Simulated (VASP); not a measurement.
# PbS (P-6m2) in VASP: further runs

Aim: see how the results for PbS move with the level of theory and the settings. Levels: PBE0, PBE. Tasks: single point.

All numbers are computed with VASP 6.6.1; they aren't measurements. Logs are shortened: lines on timing, memory, paths and dates and some standing lists are left out, and cuts for length are marked.

**1. The cell of the first run**

The structure is hexagonal, space group P-6m2 (No. 187). Conventional cell: a = 4.170 Å, b = 4.170 Å, c = 3.862 Å, α = 90.00°, β = 90.00°, γ = 120.00°. Within 4.2 Å of Pb (site symmetry -6m2) lie 6 S at 3.09 Å and 8 Pb at 3.86 to 4.17 Å. S (site symmetry -6m2) has 6 Pb at 3.09 Å and 8 S at 3.86 to 4.17 Å within 4.2 Å.

**2. Single point, PBE0**

POSCAR reads:

```
PbS
1.0
    4.1699082012      0.0000000000      0.0000000000
   -2.0849541005      3.6112464337      0.0000000000
    0.0000000000      0.0000000000      3.8624636467
Pb S
1 1
Direct
    0.0000000000      0.0000000000      0.0000000000
    0.6666666667      0.3333333333      0.5000000000
```

INCAR.step1 reads:

```
PREC = Accurate
ENCUT = 520
EDIFF = 1E-5
ISMEAR = -1
SIGMA = 0.05
LREAL = False
LASPH = True
NELM = 60
ALGO = Normal
ISIF = 2
LWAVE = True
NBANDS = 17
GGA = PE
```

INCAR.step2 reads:

```
PREC = Accurate
ENCUT = 520
EDIFF = 1E-7
ISMEAR = -1
SIGMA = 0.05
LREAL = False
LASPH = True
NELM = 60
ALGO = Normal
ISIF = 2
LWAVE = False
LCHARG = True
GGA = PE
LHFCALC = True
AEXX = 0.25
PRECFOCK = Normal
LELF = True
LVHAR = True
NBANDS = 17
ISTART = 1
```

KPOINTS reads:

```
regular mesh
0
Gamma
  4 4 4
```

Potentials or basis: VASP PAW PBE potentials, release 64 (Pb_d, S).

The run is started by

```bash
$ cat potpaw_PBE.64/Pb_d/POTCAR potpaw_PBE.64/S/POTCAR > POTCAR
$ cp INCAR.step1 INCAR
$ mpirun -np 1 vasp_std > vasp.out
$ cp INCAR.step2 INCAR
$ mpirun -np 1 vasp_std > vasp.out
```

OUTCAR:

```text
PREC = Accurate
   ENCUT = 520
   EDIFF = 1E-7
   ISMEAR = -1
   LREAL = False
   LASPH = True
   NELM = 60
   ISIF = 2
   GGA = PE
   LHFCALC = True
   AEXX = 0.25
   PRECFOCK = Normal
   ISTART = 1

 ion  position               nearest neighbor table
   1  0.000  0.000  0.000-   2 3.09   2 3.09   2 3.09   2 3.09   2 3.09   2 3.09
   2  0.667  0.333  0.500-   1 3.09   1 3.09   1 3.09   1 3.09   1 3.09   1 3.09

  LATTYP: Found a hexagonal cell.
 ALAT       =     4.1699082012
 C/A-ratio  =     0.9262706660

  Lattice vectors:

 A1 = (   4.1699082012,   0.0000000000,   0.0000000000)
 A2 = (  -2.0849541005,   3.6112464337,   0.0000000000)
 A3 = (   0.0000000000,   0.0000000000,   3.8624636467)

Analysis of symmetry for initial positions (statically):
=====================================================================
 Subroutine PRICEL returns:
 Original cell was already a primitive cell.

 Routine SETGRP: Setting up the symmetry group for a
 hexagonal supercell.

 Subroutine GETGRP returns: Found 12 space group operations
 (whereof 12 operations were pure point group operations)
 out of a pool of 24 trial point group operations.

The static configuration has the point symmetry D_3h.

Analysis of symmetry for dynamics (positions and initial velocities):
=====================================================================
 Subroutine PRICEL returns:
 Original cell was already a primitive cell.

 Routine SETGRP: Setting up the symmetry group for a
 hexagonal supercell.

 Subroutine GETGRP returns: Found 12 space group operations
 (whereof 12 operations were pure point group operations)
 out of a pool of 24 trial point group operations.

The dynamic configuration has the point symmetry D_3h.

 Subroutine INISYM returns: Found 12 space group operations
 (whereof 12 operations are pure point group operations),
 and found     1 'primitive' translations

----------------------------------------------------------------------------------------

                                     Primitive cell

  volume of cell :      58.1632

  direct lattice vectors                    reciprocal lattice vectors
     4.169908201  0.000000000  0.000000000     0.239813433  0.138456350  0.000000000
    -2.084954101  3.611246434  0.000000000     0.000000000  0.276912700  0.000000000
     0.000000000  0.000000000  3.862463647     0.000000000  0.000000000  0.258902113

  length of vectors
     4.169908201  4.169908201  3.862463647     0.276912700  0.276912700  0.258902113

  position of ions in fractional coordinates (direct lattice)
     0.000000000  0.000000000  0.000000000
     0.666666667  0.333333333  0.500000000

  ion indices of the primitive-cell ions
   primitive index   ion index
                 1           1
                 2           2

----------------------------------------------------------------------------------------

 KPOINTS: regular mesh

Automatic generation of k-mesh.
 Grid dimensions read from file:
 generate k-points for:    4    4    4

 Generating k-lattice:

  Cartesian coordinates                     Fractional coordinates (reciprocal lattice)
     0.059953358  0.034614087  0.000000000     0.250000000 -0.000000000  0.000000000
     0.000000000  0.069228175  0.000000000     0.000000000  0.250000000  0.000000000
     0.000000000  0.000000000  0.064725528     0.000000000  0.000000000  0.250000000

  Length of vectors
     0.069228175  0.069228175  0.064725528

  Shift w.r.t. Gamma in fractional coordinates (k-lattice)
     0.000000000  0.000000000  0.000000000

 Subroutine IBZKPT returns following result:
 ===========================================

 Found     12 irreducible k-points:

 Following reciprocal coordinates:
            Coordinates               Weight
  0.000000  0.000000  0.000000      1.000000
  0.250000  0.000000  0.000000      6.000000
  0.500000  0.000000  0.000000      3.000000
  0.250000  0.250000  0.000000      6.000000
  0.000000  0.000000  0.250000      2.000000
  0.250000  0.000000  0.250000     12.000000
  0.500000  0.000000  0.250000      6.000000
  0.250000  0.250000  0.250000     12.000000
  0.000000  0.000000  0.500000      1.000000
  0.250000  0.000000  0.500000      6.000000
  0.500000  0.000000  0.500000      3.000000
  0.250000  0.250000  0.500000      6.000000
   k-points           NKPTS =     12   k-points in BZ     NKDIM =     64   number of bands    NBANDS=     17
   number of dos      NEDOS =    301   number of ions     NIONS =      2
   total plane-waves  NPLWV =  30720
   dimension x,y,z NGX =    32 NGY =   32 NGZ =   30
   dimension x,y,z NGXF=    64 NGYF=   64 NGZF=   60
   ions per type =               1   1
   NGX,Y,Z   is equivalent  to a cutoff of  12.76, 12.76, 12.91 a.u.
   NGXF,Y,Z  is equivalent  to a cutoff of  25.52, 25.52, 25.82 a.u.
 SYSTEM =  unknown system
   PREC   = accura    normal or accurate (medium, high low for compatibility)
   ISTART =      1    job   : 0-new  1-cont  2-samecut
   ICHARG =      0    charge: 1-file 2-atom 10-const
   ISPIN  =      1    spin polarized calculation?
   LNONCOLLINEAR =      F non collinear calculations
   LSORBIT =      F    spin-orbit coupling
   LASPH  =      T    aspherical Exc in radial PAW
   ENCUT  =  520.0 eV  38.22 Ry    6.18 a.u.   7.75  7.75  7.18*2*pi/ulx,y,z
   NELM   =     60;   NELMIN=  2; NELMDL=  0     # of ELM steps
   EDIFF  = 0.1E-06   stopping-criterion for ELM
   LREAL  =      F    real-space projection
   EDIFFG = 0.1E-05   stopping-criterion for IOM
   NSW    =      0    number of steps for IOM
   IBRION =     -1    ionic relax: 0-MD 1-quasi-New 2-CG
   NFREE  =      0    steps in history (QN), initial steepest desc. (CG)
   ISIF   =      2    stress and relaxation
   ISYM   =      3    0-nonsym 1-usesym 2-fastsym
   POTIM  = 0.5000    time-step for ionic-motion
   TEBEG  =    0.0;   TEEND  =   0.0 temperature during run
   PSTRESS=    0.0 pullay stress
   NELECT =      20.0000    total number of electrons
   NUPDOWN=      -1.0000    fix difference up-down
   EMIN   =  10.00;   EMAX   =-10.00  energy-range for DOS
   EFERMI =   0.00;   METHOD = LEGACY
   ISMEAR =    -1;   SIGMA  =   0.05  broadening in eV -4-tet -1-fermi 0-gaus
   EFERMI_NEDOS =   21; number of points for ismear=-14 and -15
   IALGO  =     38    algorithm
   IMIX   =      1    mixing-type and parameters
     AMIX     =   0.40;   BMIX     =  1.00
     AMIX_MAG =   1.60;   BMIX_MAG =  1.00
  volume/ion in A,a.u.               =      29.08       196.25
  Fermi-wavevector in a.u.,A,eV,Ry     =   1.146926  2.167376 17.897645  1.315440
  Thomas-Fermi vector in A             =   2.283608
   LORBIT       =      0    0 simple, 1 ext, 2 COOP (PROOUT), +10 PAW based schemes
   GGA     = PE    functional components
   LHFCALC =     T    Hartree Fock is set to
   PRECFOCK=normal    Normal, Fast or Accurate (Low or Medium for compatibility)
   ENCUT4O =  -1.0   cutoff for four orbital integrals eV
   NKREDX  =     1    reduce k-point grid by
   NKREDY  =     1    reduce k-point grid by
   NKREDZ  =     1    reduce k-point grid by
   AEXX    =    0.2500 exact exchange contribution
   HFSCREEN=    0.0000 screening length (either q_TF or 0.3 A-1)
   HFSCREENC=   0.0000 screening length for correlation (either q_TF or 0.3 A-1)
   ENCUTFOCK=  -1.0 apply spherical cutoff to Coloumb kernel
   IVDW    =     0    specifies the selected vdW correction
   LEPSILON=     F    determine dielectric tensor
   LRPA    =     F    only Hartree local field effects (RPA)
 non-spin polarized calculation
  energy-cutoff  :      520.00
  volume of cell :       58.16
 maximum number of plane-waves:      1605
 NGX is ok and might be reduce to    32

 number of electron      20.0000002 magnetization

 Free energy of the ion-electron system (eV)
  ---------------------------------------------------
  ext. energy  EPLUGINS =         0.00000000
  ---------------------------------------------------
  free energy    TOTEN  =       -11.12782462 eV

  energy without entropy =      -11.12782460  energy(sigma->0) =      -11.12782461

 E-fermi :   4.5825     XC(G=0):  -7.2543

 val. band max:        3.8295523413   @ k =   0.0000   0.0000   0.5000
 cond. band min:       5.4251879676   @ k =   0.2500   0.2500   0.5000
 fundamental gap:      1.5956356263
 Fermi energy:         4.5824777074

 k-point     1 :       0.0000    0.0000    0.0000
  band No.  band energies     occupation
      1     -14.8301      2.00000
      2     -14.8298      2.00000
      3     -14.8298      2.00000
      4     -14.7381      2.00000
      5     -14.7381      2.00000
      6     -10.3825      2.00000
[... 9 lines left out ...]
     16      16.4248      0.00000
     17      16.4248      0.00000

 k-point     2 :       0.2500    0.0000    0.0000
  band No.  band energies     occupation
      1     -14.8425      2.00000
      2     -14.8151      2.00000
      3     -14.8037      2.00000
      4     -14.7520      2.00000
      5     -14.7410      2.00000
      6      -9.9453      2.00000
[... 9 lines left out ...]
     16      16.0334      0.00000
     17      16.2551      0.00000

 k-point     3 :       0.5000    0.0000    0.0000
  band No.  band energies     occupation
      1     -14.8554      2.00000
      2     -14.8003      2.00000
      3     -14.7774      2.00000
      4     -14.7658      2.00000
      5     -14.7439      2.00000
      6      -9.3561      2.00000
[... 9 lines left out ...]
     16      16.5436      0.00000
     17      16.5475      0.00000

 k-point     4 :       0.2500    0.2500    0.0000
  band No.  band energies     occupation
      1     -14.8346      2.00000
      2     -14.8099      2.00000
      3     -14.7891      2.00000
      4     -14.7613      2.00000
      5     -14.7483      2.00000
      6      -9.3712      2.00000
[... 9 lines left out ...]
     16      14.8005      0.00000
     17      16.6719      0.00000
[... 103 lines left out ...]
      1     -14.8272      2.00000
      2     -14.8126      2.00000
      3     -14.7971      2.00000
      4     -14.7820      2.00000
      5     -14.7161      2.00000
      6      -9.0634      2.00000
[... 9 lines left out ...]
     16      15.0745      0.00000
     17      16.3575      0.00000

 k-point    11 :       0.5000    0.0000    0.5000
  band No.  band energies     occupation
      1     -14.8471      2.00000
      2     -14.8347      2.00000
      3     -14.7875      2.00000
      4     -14.7729      2.00000
      5     -14.6987      2.00000
      6      -8.7586      2.00000
[... 9 lines left out ...]
     16      18.4757      0.00000
     17      18.9772      0.00000

 k-point    12 :       0.2500    0.2500    0.5000
  band No.  band energies     occupation
      1     -14.8389      2.00000
      2     -14.8173      2.00000
      3     -14.7957      2.00000
      4     -14.7885      2.00000
      5     -14.7010      2.00000
      6      -8.7621      2.00000
[... 9 lines left out ...]
     16      17.1873      0.00000
     17      18.0576      0.00000

------------------------ aborting loop because EDIFF is reached ----------------------------------------

  FORCE on cell =-STRESS in cart. coord.  units (eV):
  Direction    XX          YY          ZZ          XY          YZ          ZX
  --------------------------------------------------------------------------------------
  -------------------------------------------------------------------------------------
  Total       -1.3346879     -1.3346879     -1.6197001     -0.0000000      0.0000000      0.0000000
  in kB      -36.7656521    -36.7656521    -44.6166704     -0.0000000      0.0000000      0.0000000
  external PRESSURE =     -39.3826582 kB  Pullay stress =       0.0000000 kB

 VOLUME and BASIS-vectors are now :
 -----------------------------------------------------------------------------
  energy-cutoff  :      520.00
  volume of cell :       58.16
      direct lattice vectors                 reciprocal lattice vectors
     4.169908201  0.000000000  0.000000000     0.239813433  0.138456350  0.000000000
    -2.084954101  3.611246434  0.000000000     0.000000000  0.276912700  0.000000000
     0.000000000  0.000000000  3.862463647     0.000000000  0.000000000  0.258902113

 POSITION                                       TOTAL-FORCE (eV/Angst)
 -----------------------------------------------------------------------------------
      0.00000      0.00000      0.00000         0.000000     -0.000000      0.000000
      2.08495      1.20375      1.93123        -0.000000      0.000000      0.000000
 -----------------------------------------------------------------------------------
    total drift:                                0.000001     -0.000000      0.000000

  FREE ENERGIE OF THE ION-ELECTRON SYSTEM (eV)
  ---------------------------------------------------
  free  energy   TOTEN  =       -11.1278246159 eV

  energy  without entropy=      -11.1278246006  energy(sigma->0) =      -11.12782461
```

Wall time 11 min (1 thread of AMD EPYC 7R13 (Zen 3), shared host); peak memory 0.16 GiB.

What came out:

```yaml
Free_energy: -11.1278 eV
Pressure: -3.9 GPa
Band_gap_on_the_k_mesh: 1.60 eV (least direct gap 2.09 eV)
```

Caveat: the k points lie up to 0.43 Å⁻¹ apart; the PAW data sets were made with another functional, which shifts forces and pressure a little; spin-orbit coupling is left out, which moves the levels of the heavy elements.

**3. Single point, PBE**

This run uses another cell than the first one, of 27.44 Å³/atom.

INCAR reads:

```
SYSTEM = PbS
  ALGO = Normal
  EDIFF = 1E-6
  ENCUT = 500
  GGA = PE
  GGA_COMPAT = .False.
  ISIF = 2
  ISMEAR = 0
  LASPH = .True.
  LCHARG = .True.
  LELF = .True.
  LREAL = .False.
  LVHAR = .True.
  LWAVE = .False.
  NBANDS = 17
  NELM = 120
  PREC = Accurate
  SIGMA = 0.013000000000000001
```

KPOINTS reads:

```
k-points
0
Gamma
  8 8 7
  0 0 0
```

POSCAR reads:

```
PbS
1.0
    4.0896976867      0.0000000000      0.0000000000
   -2.0448488433      3.5417820905      0.0000000000
    0.0000000000      0.0000000000      3.7881670000
Pb S
1 1
Direct
    0.0000000000      0.0000000000      0.0000000000
    0.6666666667      0.3333333333      0.5000000000
```

Potentials or basis: VASP PAW PBE potentials, release 64 (Pb_d, S).

The run is started by

```bash
$ cat potpaw_PBE.64/Pb_d/POTCAR potpaw_PBE.64/S/POTCAR > POTCAR
$ mpirun -np 1 vasp_std > vasp.out
```

It took 29 s on 1 thread of Intel Xeon 8259CL, shared host; peak memory 0.18 GiB.

Results (log left out):

| Quantity | Value |
| --- | --- |
| Free energy | -8.5228 eV |
| Pressure | 0.0 GPa |
| Band gap on the k mesh | 0.21 eV (least direct gap 1.65 eV) |

Levels at points of the mesh, in eV from the valence-band top:
| k point | band 7 | band 8 | band 9 | band 10 | band 11 | band 12 | band 13 | band 14 |
| --- | --- | --- | --- | --- | --- | --- | --- | --- |
| (0.00, 0.00, 0.00) | -6.37 | -2.06 | -1.58 | -1.58 | 3.55 | 3.55 | 5.36 | 6.59 |
| (0.50, 0.00, 0.00) | -8.37 | -2.59 | -1.70 | -1.08 | 2.01 | 4.03 | 5.35 | 5.50 |

Caveat: spin-orbit coupling is left out, which moves the levels of the heavy elements.

**4. Single point, PBE**

This run uses another cell than the first one, of 27.44 Å³/atom.

INCAR reads:

```
PREC = Accurate
ENCUT = 500
EDIFF = 1E-6
ISMEAR = 0
SIGMA = 0.024
LREAL = False
LASPH = True
NELM = 120
ALGO = Normal
ISIF = 2
LWAVE = False
LCHARG = True
GGA = PE
LELF = True
LVHAR = True
NBANDS = 17
GGA_COMPAT = False
```

KPOINTS reads:

```
Automatic mesh
0
Gamma
  8 8 7
```

POSCAR is that of step 3.

The run is started by

```bash
$ cat potpaw_PBE.64/Pb_d/POTCAR potpaw_PBE.64/S/POTCAR > POTCAR
$ mpirun -np 1 vasp_std > vasp.out
```

Wall time 30 s (1 thread of Intel Xeon 8259CL, shared host); peak memory 0.18 GiB.

The run converged. Its results:

```
Free energy            : -8.5228 eV
Pressure               : 0.0 GPa
Band gap on the k mesh : 0.21 eV (least direct gap 1.65 eV)
```

Levels at points of the mesh, in eV from the valence-band top:
| k point | band 6 | band 7 | band 8 | band 9 | band 10 | band 11 | band 12 | band 13 | band 14 | band 15 |
| --- | --- | --- | --- | --- | --- | --- | --- | --- | --- | --- |
| (0.00, 0.00, 0.00) | -13.06 | -6.37 | -2.06 | -1.58 | -1.58 | 3.55 | 3.55 | 5.36 | 6.59 | 7.16 |
| (0.50, 0.00, 0.00) | -11.97 | -8.37 | -2.59 | -1.70 | -1.08 | 2.01 | 4.03 | 5.35 | 5.50 | 11.08 |

Caveat: spin-orbit coupling is left out, which moves the levels of the heavy elements. A k mesh can miss the band edges.

**5. Overview**

| level | cell | k mesh | cutoff (eV) | smearing | grid for exact exchange (PRECFOCK) | share of exact exchange | gap on the mesh (eV) | pressure (GPa) |
| --- | --- | --- | --- | --- | --- | --- | --- | --- |
| PBE0 | a = 4.170, b = 4.170, c = 3.862 Å, angles 90.0, 90.0, 120.0°, 2 atoms | 4 × 4 × 4 | 520 | fermi-dirac 0.05 eV | Normal | 0.25 | 1.60 | -3.9 |
| PBE | a = 4.090, b = 4.090, c = 3.788 Å, angles 90.0, 90.0, 120.0°, 2 atoms | 8 × 8 × 7 | 500 | gaussian 0.013 eV | - | - | 0.21 | 0.0 |
| PBE | a = 4.090, b = 4.090, c = 3.788 Å, angles 90.0, 90.0, 120.0°, 2 atoms | 8 × 8 × 7 | 500 | gaussian 0.024 eV | - | - | 0.21 | 0.0 |

Alike in all rows: task single point; potentials or basis VASP PAW PBE potentials, release 64 (Pb_d, S); no spin polarisation.

Caveats: some runs use coarse meshes; spin-orbit coupling is left out, which moves the levels of the heavy elements; the PAW data sets were made with another functional, which shifts forces and pressure a little (at least some runs).

Total energies depend on the potentials used, so only differences within one code and one set of settings carry meaning.
